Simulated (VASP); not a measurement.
Set up this calculation in VASP 6.6.1, as the native input.

| Property | Result |
| --- | --- |
| Task | electric field gradients |
| Functional | PBEsol |
| Potentials or basis | VASP PAW PBE potentials, release 64 (K_sv, S) |
| Cutoff | 400 eV |
| k mesh | 7 × 7 × 7 |
| Occupations | fermi-dirac, width 0.03 eV |
| Spin | no spin polarisation |
| Dipole correction | no |
| Further INCAR settings | ALGO = Normal; EDIFF = 1e-08; NBANDS = 19 |

The structure of K2S lies in POSCAR:

```
K2S
1.0
    0.0000000000      3.6955000000      3.6955000000
    3.6955000000      0.0000000000      3.6955000000
    3.6955000000      3.6955000000      0.0000000000
K S
2 1
Direct
    0.2500000000      0.2500000000      0.2500000000
    0.7500000000      0.7500000000      0.7500000000
    0.0000000000      0.0000000000      0.0000000000
```

These files were run (other wordings do the same):

INCAR

```
SYSTEM = K2S
ALGO = Normal ; EDIFF = 1E-8
ENCUT = 400 ; GGA = PS
GGA_COMPAT = .FALSE. ; ISIF = 2
ISMEAR = -1 ; LASPH = .TRUE.
LCHARG = .FALSE. ; LEFG = .TRUE.
LREAL = .FALSE. ; LWAVE = .FALSE.
NBANDS = 19 ; NELM = 120
PREC = Accurate ; SIGMA = 0.03
```

KPOINTS

```
k-points
0
G
  7 7 7
  0 0 0
```

Potentials or basis: VASP PAW PBE potentials, release 64 (K_sv, S).

Command:

```console
$ cat potpaw_PBE.64/K_sv/POTCAR potpaw_PBE.64/S/POTCAR > POTCAR
$ mpirun -np 1 vasp_std > vasp.out
```

It gave:

```yaml
Pressure: -0.4 GPa
Band_gap_on_the_k_mesh: 2.30 eV (least direct gap 2.50 eV)
Largest_electric_field_gradient_by_atom: under 0.05 V/Å² on every atom
```

Caveat: the PAW data sets were made with another functional, which shifts forces and pressure a little; an odd mesh through Γ misses points on the zone boundary, where band edges can lie.

Wall time 40 s on 1 thread of Intel(R) Xeon(R) Platinum 8259CL CPU @ 2.50GHz (Skylake/Cascade Lake), on a shared host, peak memory 0.2 GiB.
